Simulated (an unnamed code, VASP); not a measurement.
**Two plane-wave programs on BN**

The input INCAR:

```
SYSTEM = BN
ALGO     = Normal         ! electronic algorithm
EDIFF    = 1E-6           ! SCF threshold, eV
ENCUT    = 520            ! plane-wave cutoff, eV
ISIF     = 2              ! what is computed and relaxed
ISMEAR   = 0              ! smearing method
LASPH    = .True.         ! aspherical terms in the spheres
LCHARG   = .False.        ! write CHGCAR
LREAL    = .False.        ! projectors in reciprocal space
LWAVE    = .False.        ! write WAVECAR
NBANDS   = 16             ! bands
NELM     = 60             ! most SCF steps
PREC     = Accurate       ! precision mode
SIGMA    = 0.01           ! smearing width, eV
```

File KPOINTS:

```
k-points
0
Gamma
  9 9 6
  0 0 0
```

File POSCAR:

```
BN
1.0
    2.4974667830      0.0000000000      0.0000000000
   -1.2487333915      2.1628696792      0.0000000000
    0.0000000000      0.0000000000      4.1325840476
B N
2 2
Direct
    0.3333333333      0.6666666667     -0.0000920766
    0.6666666667      0.3333333333      0.4999079234
    0.3333333333      0.6666666667      0.3740920766
    0.6666666667      0.3333333333      0.8740920766
```

Input for the unnamed code:

```yaml
crystal:
  lattice:
    - [2.497466783, 0.0, 0.0]
    - [-1.2487333915, 2.1628696792, 0.0]
    - [0.0, 0.0, 4.1325840476]
  atoms:
    - { symbol: B, position: [0.3333333333, 0.6666666667, -9.20766e-05] }
    - { symbol: B, position: [0.6666666667, 0.3333333333, 0.4999079234] }
    - { symbol: "N", position: [0.3333333333, 0.6666666667, 0.3740920766] }
    - { symbol: "N", position: [0.6666666667, 0.3333333333, 0.8740920766] }
basis:
  ecutwfc: 420
kpoints:
  mp_grid: { grid: [9, 9, 6] }
  band_path:
    path:
      - [0.0, 0.0, 0.0]
      - [0.0, 0.0, 0.0]
      - [0.0, 0.0, 0.0]
      - [0.0, 0.0, 0.0]
      - [0.0, 0.0, 0.0]
      - [0.0, 0.0, 0.0]
      - [0.0, 0.0, 0.0]
      - [0.0, 0.0, 0.0]
      - [0.0, 0.0, 0.0]
      - [0.0, 0.0, 0.0]
      - [0.0, 0.0, 0.0]
      - [0.0, 0.0, 0.0]
      - [0.0, 0.0, 0.0]
      - [0.0, 0.0, 0.0]
      - [0.0, 0.0, 0.0]
      - [0.0, 0.0, 0.0]
      - [0.0, 0.0, 0.0]
      - [0.0, 0.0, 0.0]
      - [0.0, 0.0, 0.0]
      - [0.0, 0.0, 0.0]
      - [0.0, 0.0, 0.0]
      - [0.0, 0.0, 0.0]
      - [0.0, 0.0, 0.0]
      - [0.0, 0.0, 0.0]
      - [0.0, 0.0, 0.0]
      - [0.0, 0.0, 0.0]
      - [0.3, 0.0, 0.0]
      - [0.3166666667, 0.0, 0.0]
      - [0.3333333333, 0.0, 0.0]
      - [0.35, 0.0, 0.0]
      - [0.3666666667, 0.0, 0.0]
      - [0.3833333333, 0.0, 0.0]
      - [0.4, 0.0, 0.0]
      - [0.4166666667, 0.0, 0.0]
      - [0.4333333333, 0.0, 0.0]
      - [0.45, 0.0, 0.0]
      - [0.4666666667, 0.0, 0.0]
      - [0.4833333333, 0.0, 0.0]
      - [0.5, 0.0, 0.0]
      - [0.5, 0.0, 0.0]
      - [0.5, 0.0, 0.0416666667]
      - [0.5, 0.0, 0.0833333333]
      - [0.5, 0.0, 0.125]
      - [0.5, 0.0, 0.1666666667]
      - [0.5, 0.0, 0.2083333333]
      - [0.5, 0.0, 0.25]
      - [0.5, 0.0, 0.2916666667]
      - [0.5, 0.0, 0.3333333333]
      - [0.5, 0.0, 0.375]
      - [0.5, 0.0, 0.4166666667]
      - [0.5, 0.0, 0.4583333333]
      - [0.5, 0.0, 0.5]
      - [0.3333333333, 0.3333333333, 0.0]
      - [0.3333333333, 0.3333333333, 0.0]
      - [0.3333333333, 0.3333333333, 0.0]
      - [0.3333333333, 0.3333333333, 0.0]
      - [0.3333333333, 0.3333333333, 0.0]
      - [0.3333333333, 0.3333333333, 0.0]
      - [0.3333333333, 0.3333333333, 0.0]
      - [0.3333333333, 0.3333333333, 0.0]
      - [0.3333333333, 0.3333333333, 0.0]
      - [0.3333333333, 0.3333333333, 0.0]
      - [0.3333333333, 0.3333333333, 0.0]
      - [0.3333333333, 0.3333333333, 0.0]
      - [0.3333333333, 0.3333333333, 0.0]
      - [0.0, 0.0, 0.5]
      - [0.0, 0.0, 0.5]
      - [0.0, 0.0, 0.5]
      - [0.0, 0.0, 0.5]
      - [0.0, 0.0, 0.5]
      - [0.0, 0.0, 0.5]
      - [0.0, 0.0, 0.5]
      - [0.0, 0.0, 0.5]
      - [0.0, 0.0, 0.5]
      - [0.0, 0.0, 0.5]
      - [0.0, 0.0, 0.5]
      - [0.0, 0.0, 0.5]
      - [0.0, 0.0, 0.5]
    npoints: 1
hamiltonian:
  xc: lda
  pseudopotentials: { kind: paw, paw: { folder: soft_1 } }
scf:
  occupations: { method: fixed }
  n_extra_bands: 6
output:
  eigenvalues: true
```

Alike in both runs: task single point; functional LDA; k mesh 9 × 9 × 6; no spin polarisation.

|  | VASP | unnamed code |
| --- | --- | --- |
| version | VASP 6.6.1 | unnamed code |
| potentials or method | VASP PAW LDA potentials, release 64 (B, N), cutoff 520 eV | scalar-relativistic, plane waves, PAW |
| occupations | gaussian, width 0.01 eV | fixed |
| valence electrons in the cell | 16 | 16 |

VASP gave:

| Item | Value |
| --- | --- |
| gap on the k mesh at the Fermi level (eV) | 4.84 |
| least direct gap on the mesh (eV) | 8.42 |

Q: What did the unnamed code give for the same quantities?

A: gap on the k mesh at the Fermi level (eV): 4.86; least direct gap on the mesh (eV): 8.42.

LDA's correlation is that of Perdew and Zunger in VASP and of Perdew and Wang (1992) in the unnamed code.

How long it took:

- unnamed code: 0.68 s of wall time on 4 threads of an Arm Neoverse V2, started by `dft run input.yaml --threads 4 --pin off --max-ram 10240MiB --backend cpu --events-out ev --progress --plain --runs-dir out`.

Each run was timed once on a shared host, so it is rough. A time includes anything else that the run computed. The unnamed code was a development build.
